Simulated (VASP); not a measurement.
A run of VASP 6.6.1 is set up as follows.

The input INCAR:

```
PREC = Accurate
ENCUT = 520
EDIFF = 1E-7
ISMEAR = 0
SIGMA = 0.01
LREAL = False
LASPH = True
NELM = 60
ALGO = Normal
ISIF = 2
LWAVE = False
LCHARG = True
GGA = PE
LELF = True
LVHAR = True
NBANDS = 17
```

KPOINTS

```
Automatic mesh
0
Gamma
  8 8 8
```

The input POSCAR:

```
LiMgBN2
1.0
   -1.9041716942      1.9041716942      4.4458474022
    1.9041716942     -1.9041716942      4.4458474022
    1.9041716942      1.9041716942     -4.4458474022
Li Mg B N
1 1 1 2
Direct
    0.2500000000      0.7500000000      0.5000000000
    0.7500000000      0.2500000000      0.5000000000
    0.5000000000      0.5000000000      0.0000000000
    0.6512286241      0.6512286241      0.0000000000
    0.3487713759      0.3487713759      0.0000000000
```

Potentials or basis: VASP PAW PBE potentials, release 64 (Li_sv, Mg, B, N).

Command:

```console
$ cat potpaw_PBE.64/Li_sv/POTCAR potpaw_PBE.64/Mg/POTCAR potpaw_PBE.64/B/POTCAR potpaw_PBE.64/N/POTCAR > POTCAR
$ mpirun -np 1 vasp_std > vasp.out
```

**Question.** Estimate the band gap on the k mesh.

**Answer.** 2.62 eV (least direct gap 3.55 eV).

Forces on the atoms (eV/Å):
```
Li   0.000  0.000  0.000
Mg   0.000  0.000  0.000
B    0.000  0.000  0.000
N    0.000  0.000 -0.002
N    0.000  0.000  0.002
```

 A k mesh can miss the band edges.

The PBE single point behind this (5 atoms in its input) needed 45 s (wall time) on one MPI rank of Intel Xeon 6975P-C (Granite Rapids). The host was shared with other jobs, which can slow a run.
